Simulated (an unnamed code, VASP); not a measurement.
One calculation of S, two programs

```
S
1.0
    -1.40625    1.40625    1.40625
     1.40625   -1.40625    1.40625
     1.40625    1.40625   -1.40625
S
1
Direct
  0.00000 0.00000 0.00000
```

Alike in both runs: task relaxation of cell and atoms; functional PBE; k mesh 20 × 20 × 20; occupations fermi-dirac, width 0.03 eV; no spin polarisation.

```csv
,VASP,unnamed code
version,VASP 6.6.1,unnamed code
potentials or method,"VASP PAW PBE potentials, release 64 (S)","PAW with the unnamed code's default frozen-core files, scalar-relativistic"
plane-wave cutoff (eV),600,420
valence electrons in the cell,6,6
```

|  | VASP | unnamed code | unnamed code less VASP |
| --- | --- | --- | --- |
| relaxed volume (Å³/atom) | 15.76 | 15.79 | +0.031 |
| relaxed cell length with the largest relative difference (Å) | 2.736 | 2.738 | +0.0018 |

Noted on VASP's run: the volume moved by over 15 %.
